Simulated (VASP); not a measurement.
# Be (P6/mmm) in VASP: further runs

Runs on Be. Level: PBE. Tasks: single point, relaxation of cell and atoms.

All numbers are computed with VASP 6.6.1; they aren't measurements. Logs are shortened: lines on timing, memory, paths and dates and some standing lists are left out, and cuts for length are marked.

## Step 1: The cell of the first run

The structure is hexagonal, space group P6/mmm (No. 191). Conventional cell: a = 3.570 Å, b = 3.570 Å, c = 2.193 Å, α = 90.00°, β = 90.00°, γ = 120.00°. Within 2.9 Å of Be (site symmetry 6/mmm) lie 14 Be at 2.19 to 2.33 Å. Be (site symmetry -6m2) has 11 Be at 2.06 to 2.33 Å within 2.7 Å.

This isn't the form of Be at room conditions, which is hcp.

## Step 2: Single point, PBE

File INCAR:

```
SYSTEM = Be
PREC = Accurate
ENCUT = 600
EDIFF = 1E-6
ISMEAR = -1
SIGMA = 0.1
LREAL = .FALSE.
LASPH = .TRUE.
NELM = 120
ALGO = Normal
ISIF = 2
LWAVE = .FALSE.
LCHARG = .FALSE.
GGA = PE
NBANDS = 10
GGA_COMPAT = .FALSE.
```

File KPOINTS:

```
Automatic mesh
0
G
  10 10 14
  0 0 0
```

File POSCAR:

```
Be
1.0
    3.5702988949      0.0000000000      0.0000000000
   -1.7851494474      3.0919695421      0.0000000000
    0.0000000000      0.0000000000      2.1930554653
Be
3
Direct
    1.0000000000      1.0000000000      1.0000000000
    0.3333333333      0.6666666667      0.5000000000
    0.6666666667      0.3333333333      0.5000000000
```

Potentials or basis: VASP PAW PBE potentials, release 64 (Be).

Launch:

```sh
cat potpaw_PBE.64/Be/POTCAR > POTCAR
mpirun -np 1 vasp_std > vasp.out
```

OUTCAR:

```text
SYSTEM = Be
   PREC = Accurate
   ENCUT = 600
   EDIFF = 1E-6
   ISMEAR = -1
   LREAL = .FALSE.
   LASPH = .TRUE.
   NELM = 120
   ISIF = 2
   GGA = PE

 ion  position               nearest neighbor table
   1  0.000  0.000  0.000-   2 2.33   3 2.33   2 2.33   3 2.33   2 2.33   2 2.33   3 2.33   3 2.33
                             3 2.33   3 2.33   2 2.33   2 2.33
   2  0.333  0.667  0.500-   3 2.06   3 2.06   3 2.06   1 2.33   1 2.33   1 2.33   1 2.33   1 2.33
                             1 2.33
   3  0.667  0.333  0.500-   2 2.06   2 2.06   2 2.06   1 2.33   1 2.33   1 2.33   1 2.33   1 2.33
                             1 2.33

  LATTYP: Found a hexagonal cell.
 ALAT       =     3.5702988949
 C/A-ratio  =     0.6142498233

  Lattice vectors:

 A1 = (   3.5702988949,   0.0000000000,   0.0000000000)
 A2 = (  -1.7851494474,   3.0919695421,   0.0000000000)
 A3 = (   0.0000000000,   0.0000000000,   2.1930554653)

Analysis of symmetry for initial positions (statically):
=====================================================================
 Subroutine PRICEL returns:
 Original cell was already a primitive cell.

 Routine SETGRP: Setting up the symmetry group for a
 hexagonal supercell.

 Subroutine GETGRP returns: Found 24 space group operations
 (whereof 24 operations were pure point group operations)
 out of a pool of 24 trial point group operations.

The static configuration has the point symmetry D_6h.

Analysis of symmetry for dynamics (positions and initial velocities):
=====================================================================
 Subroutine PRICEL returns:
 Original cell was already a primitive cell.

 Routine SETGRP: Setting up the symmetry group for a
 hexagonal supercell.

 Subroutine GETGRP returns: Found 24 space group operations
 (whereof 24 operations were pure point group operations)
 out of a pool of 24 trial point group operations.

The dynamic configuration has the point symmetry D_6h.

 Subroutine INISYM returns: Found 24 space group operations
 (whereof 24 operations are pure point group operations),
 and found     1 'primitive' translations

----------------------------------------------------------------------------------------

                                     Primitive cell

  volume of cell :      24.2097

  direct lattice vectors                    reciprocal lattice vectors
     3.570298895  0.000000000  0.000000000     0.280088595  0.161709226  0.000000000
    -1.785149447  3.091969542  0.000000000     0.000000000  0.323418451  0.000000000
     0.000000000  0.000000000  2.193055465     0.000000000  0.000000000  0.455984819

  length of vectors
     3.570298895  3.570298895  2.193055465     0.323418451  0.323418451  0.455984819

  position of ions in fractional coordinates (direct lattice)
     0.000000000  0.000000000  0.000000000
     0.333333333  0.666666667  0.500000000
     0.666666667  0.333333333  0.500000000

  ion indices of the primitive-cell ions
   primitive index   ion index
                 1           1
                 2           2
                 3           3

----------------------------------------------------------------------------------------

 KPOINTS: Automatic mesh

Automatic generation of k-mesh.
 Grid dimensions read from file:
 generate k-points for:   10   10   14

 Generating k-lattice:

  Cartesian coordinates                     Fractional coordinates (reciprocal lattice)
     0.028008859  0.016170923  0.000000000     0.100000000  0.000000000  0.000000000
     0.000000000  0.032341845  0.000000000     0.000000000  0.100000000  0.000000000
     0.000000000  0.000000000  0.032570344     0.000000000  0.000000000  0.071428571

  Length of vectors
     0.032341845  0.032341845  0.032570344

  Shift w.r.t. Gamma in fractional coordinates (k-lattice)
     0.000000000  0.000000000  0.000000000

 Subroutine IBZKPT returns following result:
 ===========================================

 Found    112 irreducible k-points:

 Following reciprocal coordinates:
            Coordinates               Weight
  0.000000  0.000000  0.000000      1.000000
  0.100000 -0.000000  0.000000      6.000000
  0.200000 -0.000000  0.000000      6.000000
  0.300000  0.000000  0.000000      6.000000
  0.400000  0.000000  0.000000      6.000000
  0.500000 -0.000000  0.000000      3.000000
[... 16 lines left out ...]
  0.300000  0.100000  0.071429     24.000000
  0.400000  0.100000  0.071429     24.000000
 [... further k-points ...]
   k-points           NKPTS =    112   k-points in BZ     NKDIM =    112   number of bands    NBANDS=     10
   number of dos      NEDOS =    301   number of ions     NIONS =      3
   total plane-waves  NPLWV =  16200
   dimension x,y,z NGX =    30 NGY =   30 NGZ =   18
   dimension x,y,z NGXF=    60 NGYF=   60 NGZF=   36
   ions per type =               3
   NGX,Y,Z   is equivalent  to a cutoff of  13.97, 13.97, 13.65 a.u.
   NGXF,Y,Z  is equivalent  to a cutoff of  27.94, 27.94, 27.29 a.u.
 SYSTEM =  Be
   PREC   = accura    normal or accurate (medium, high low for compatibility)
   ISTART =      0    job   : 0-new  1-cont  2-samecut
   ICHARG =      2    charge: 1-file 2-atom 10-const
   ISPIN  =      1    spin polarized calculation?
   LNONCOLLINEAR =      F non collinear calculations
   LSORBIT =      F    spin-orbit coupling
   LASPH  =      T    aspherical Exc in radial PAW
   ENCUT  =  600.0 eV  44.10 Ry    6.64 a.u.   7.13  7.13  4.38*2*pi/ulx,y,z
   NELM   =    120;   NELMIN=  2; NELMDL= -5     # of ELM steps
   EDIFF  = 0.1E-05   stopping-criterion for ELM
   LREAL  =      F    real-space projection
   EDIFFG = 0.1E-04   stopping-criterion for IOM
   NSW    =      0    number of steps for IOM
   IBRION =     -1    ionic relax: 0-MD 1-quasi-New 2-CG
   NFREE  =      0    steps in history (QN), initial steepest desc. (CG)
   ISIF   =      2    stress and relaxation
   ISYM   =      2    0-nonsym 1-usesym 2-fastsym
   POTIM  = 0.5000    time-step for ionic-motion
   TEBEG  =    0.0;   TEEND  =   0.0 temperature during run
   PSTRESS=    0.0 pullay stress
   NELECT =       6.0000    total number of electrons
   NUPDOWN=      -1.0000    fix difference up-down
   EMIN   =  10.00;   EMAX   =-10.00  energy-range for DOS
   EFERMI =   0.00;   METHOD = LEGACY
   ISMEAR =    -1;   SIGMA  =   0.10  broadening in eV -4-tet -1-fermi 0-gaus
   EFERMI_NEDOS =   21; number of points for ismear=-14 and -15
   IALGO  =     38    algorithm
   IMIX   =      4    mixing-type and parameters
     AMIX     =   0.40;   BMIX     =  1.00
     AMIX_MAG =   1.60;   BMIX_MAG =  1.00
  volume/ion in A,a.u.               =       8.07        54.46
  Fermi-wavevector in a.u.,A,eV,Ry     =   1.028321  1.943245 14.387405  1.057444
  Thomas-Fermi vector in A             =   2.162312
   LORBIT       =      0    0 simple, 1 ext, 2 COOP (PROOUT), +10 PAW based schemes
   GGA     = PE    functional components
   LHFCALC =     F    Hartree Fock is set to
   AEXX    =    0.0000 exact exchange contribution
   IVDW    =     0    specifies the selected vdW correction
   LEPSILON=     F    determine dielectric tensor
   LRPA    =     F    only Hartree local field effects (RPA)
 non-spin polarized calculation
  energy-cutoff  :      600.00
  volume of cell :       24.21
 maximum number of plane-waves:       820
 NGX is ok and might be reduce to    30

 number of electron       6.0000000 magnetization

 Free energy of the ion-electron system (eV)
  ---------------------------------------------------
  ext. energy  EPLUGINS =         0.00000000
  ---------------------------------------------------
  free energy    TOTEN  =       -10.74528112 eV

  energy without entropy =      -10.72810881  energy(sigma->0) =      -10.73669496

 E-fermi :   7.4673     XC(G=0): -10.5419

 val. band max:        7.4134097408   @ k =   0.5000  -0.0000   0.3571
 cond. band min:       7.5345415816   @ k =   0.0000   0.0000   0.2143
 fundamental gap:      0.1211318408
 Fermi energy:         7.4673300388

 k-point     1 :       0.0000    0.0000    0.0000
  band No.  band energies     occupation
      1      -4.3792      2.00000
      2       6.2552      1.99999
      3       6.2552      1.99999
      4       6.4751      1.99990
      5       6.4751      1.99990
      6      12.9091      0.00000
      7      13.1403      0.00000
      8      18.0625      0.00000
      9      26.5676      0.00000
     10      26.6631      0.00000

 k-point     2 :       0.1000   -0.0000    0.0000
  band No.  band energies     occupation
      1      -4.2632      2.00000
      2       4.6866      2.00000
      3       4.9960      2.00000
      4       7.5643      0.55003
      5       8.0297      0.00720
      6      13.3752      0.00000
      7      13.5766      0.00000
      8      18.2014      0.00000
      9      26.0642      0.00000
     10      26.3132      0.00000

 k-point     3 :       0.2000   -0.0000    0.0000
  band No.  band energies     occupation
      1      -3.9153      2.00000
      2       2.9241      2.00000
      3       3.9328      2.00000
      4       8.0448      0.00619
      5       9.9762      0.00000
      6      14.3251      0.00000
      7      15.1469      0.00000
      8      18.6159      0.00000
      9      24.6028      0.00000
     10      25.0904      0.00000

 k-point     4 :       0.3000    0.0000    0.0000
  band No.  band energies     occupation
      1      -3.3353      2.00000
      2       1.2647      2.00000
      3       3.1709      2.00000
      4       8.1104      0.00322
      5      12.1989      0.00000
      6      15.5913      0.00000
      7      17.4044      0.00000
      8      19.2986      0.00000
      9      22.7734      0.00000
     10      22.8781      0.00000

 k-point     5 :       0.4000    0.0000    0.0000
  band No.  band energies     occupation
      1      -2.5237      2.00000
      2      -0.2139      2.00000
      3       2.7131      2.00000
      4       8.0679      0.00492
      5      14.6720      0.00000
      6      17.1296      0.00000
      7      19.6327      0.00000
      8      20.1755      0.00000
      9      20.2344      0.00000
     10      20.8196      0.00000

 k-point     6 :       0.5000   -0.0000    0.0000
  band No.  band energies     occupation
      1      -1.5156      2.00000
      2      -1.4469      2.00000
      3       2.5604      2.00000
      4       8.0435      0.00627
      5      17.1501      0.00000
      6      17.5829      0.00000
      7      18.7358      0.00000
      8      19.0607      0.00000
      9      20.7032      0.00000
     10      21.3889      0.00000
[... 183 lines left out ...]
 k-point    21 :       0.1000    0.1000    0.0714
  band No.  band energies     occupation
      1      -3.9129      2.00000
      2       3.8779      2.00000
      3       3.8916      2.00000
      4       8.7609      0.00000
      5       8.9142      0.00000
      6      14.0276      0.00000
      7      14.2870      0.00000
      8      17.7916      0.00000
      9      24.8103      0.00000
     10      25.1790      0.00000

 k-point    22 :       0.2000    0.1000    0.0714
  band No.  band energies     occupation
      1      -3.4485      2.00000
      2       2.2471      2.00000
      3       3.0752      2.00000
      4       8.9509      0.00000
      5      10.6873      0.00000
      6      15.3788      0.00000
      7      16.1123      0.00000
      8      18.2477      0.00000
      9      22.8475      0.00000
     10      24.1214      0.00000

 k-point    23 :       0.3000    0.1000    0.0714
  band No.  band energies     occupation
      1      -2.7522      2.00000
      2       0.6961      2.00000
      3       2.5153      2.00000
      4       8.8768      0.00000
      5      12.8422      0.00000
      6      16.8841      0.00000
      7      18.2965      0.00000
      8      18.8851      0.00000
      9      20.5126      0.00000
     10      22.7487      0.00000

 k-point    24 :       0.4000    0.1000    0.0714
  band No.  band energies     occupation
      1      -1.8260      2.00000
      2      -0.6707      2.00000
      3       2.2315      2.00000
      4       8.8082      0.00000
      5      15.2087      0.00000
      6      17.6507      0.00000
      7      18.6128      0.00000
      8      19.5792      0.00000
      9      20.1078      0.00000
     10      20.9957      0.00000

 [... further k-points ...]
[... 5 lines left out ...]
  --------------------------------------------------------------------------------------
  -------------------------------------------------------------------------------------
  Total        0.0222765      0.0222765      0.0117727      0.0000000      0.0000000     -0.0000000
  in kB        1.4742430      1.4742430      0.7791082      0.0000000      0.0000000     -0.0000000
  external PRESSURE =       1.2425314 kB  Pullay stress =       0.0000000 kB

 VOLUME and BASIS-vectors are now :
 -----------------------------------------------------------------------------
  energy-cutoff  :      600.00
  volume of cell :       24.21
      direct lattice vectors                 reciprocal lattice vectors
     3.570298895  0.000000000  0.000000000     0.280088595  0.161709226  0.000000000
    -1.785149447  3.091969542  0.000000000     0.000000000  0.323418451  0.000000000
     0.000000000  0.000000000  2.193055465     0.000000000  0.000000000  0.455984819

 POSITION                                       TOTAL-FORCE (eV/Angst)
 -----------------------------------------------------------------------------------
      0.00000      0.00000      0.00000         0.000000      0.000000      0.000000
     -0.00000      2.06131      1.09653         0.000000     -0.000000      0.000000
      1.78515      1.03066      1.09653        -0.000000      0.000000      0.000000
 -----------------------------------------------------------------------------------
    total drift:                                0.000000     -0.000000     -0.000000

  FREE ENERGIE OF THE ION-ELECTRON SYSTEM (eV)
  ---------------------------------------------------
  free  energy   TOTEN  =       -10.7452811151 eV

  energy  without entropy=      -10.7281088057  energy(sigma->0) =      -10.73669496
```

It took 21 s on 1 thread of Intel Xeon (Emerald Rapids), shared host; peak memory 0.15 GiB.

What came out:

```
Free energy            : -10.7453 eV
Pressure               : 0.1 GPa
Band gap on the k mesh : zero (bands 3 and 4 overlap by 4.74 eV)
```

## Step 3: Relaxation of cell and atoms, PBE

This run uses another cell than the first one, of 8.11 Å³/atom.

File INCAR:

```
SYSTEM = Be
  PREC = Accurate
  ENCUT = 600
  EDIFF = 1E-7
  ISMEAR = -1
  SIGMA = 0.1
  LREAL = .False.
  LASPH = .True.
  NELM = 120
  ALGO = Normal
  ISIF = 3
  LWAVE = .False.
  LCHARG = .False.
  GGA = PE
  IBRION = 2
  NSW = 80
  EDIFFG = -0.01
  GGA_COMPAT = .False.
  NELMIN = 4
```

File KPOINTS:

```
regular mesh
0
Gamma
  10 10 14
  0 0 0
```

File POSCAR:

```
Be
1.0
    3.5790237631      0.0000000000      0.0000000000
   -1.7895118815      3.0995254996      0.0000000000
    0.0000000000      0.0000000000      2.1939415668
Be
3
Direct
    0.0000000000      0.0000000000      0.0000000000
    0.3333333333      0.6666666667      0.5000000000
    0.6666666667      0.3333333333      0.5000000000
```

Potentials or basis: VASP PAW PBE potentials, release 64 (Be).

Launch:

```sh
cat potpaw_PBE.64/Be/POTCAR > POTCAR
mpirun -np 1 vasp_std > vasp.out
```

Wall time 55 s (1 thread of Intel Xeon 8481C, shared host); peak memory 0.15 GiB.

It converged, with:

```
Free energy                           : -10.7453 eV
Relaxed volume                        : 8.08 Å³/atom
Relaxed cell                          : a = 3.572 Å, b = 3.572 Å, c = 2.194 Å, α = 90.00°, β = 90.00°, γ = 120.00°
Space group after relaxing (to 0.1 Å) : P6/mmm (No. 191)
Energy gained by relaxing             : 0.1 meV/atom
Ionic steps                           : 2
Pressure after relaxing               : 0.0 GPa
Band gap on the k mesh                : zero (bands 3 and 4 overlap by 4.74 eV)
```

Step by step:
```tsv
step	energy change (eV)	largest force (eV/Å)	pressure (GPa)	volume (Å³)
1	0.0000	0.0000	-0.52	24.34
2	-0.0002	0.0000	-0.04	24.24
```

Final structure:
```xyz
3
Lattice="3.5721 0.0000 0.0000 -1.7861 3.0936 0.0000 0.0000 0.0000 2.1939" Properties=species:S:1:pos:R:3 pbc="T T T"
Be    0.0000    0.0000    0.0000
Be    0.0000    2.0624    1.0970
Be    1.7861    1.0312    1.0970
```

Levels at points of the mesh, in eV from the Fermi level:
```csv
k point,band 1,band 2,band 3,band 4,band 5,band 6,band 7
"(0.00, 0.00, 0.00)",-11.84,-1.21,-1.21,-0.99,-0.99,5.43,5.66
"(0.50, 0.00, 0.00)",-8.98,-8.91,-4.90,0.57,9.67,10.10,11.25
"(0.00, 0.00, 0.50)",-6.45,-5.63,3.75,3.75,4.33,5.92,5.92
"(0.50, 0.00, 0.50)",-4.42,-4.34,-1.79,-0.55,1.36,3.81,5.68
```

The gap in the log of VASP goes by the Fermi energy; the results here count the filled bands.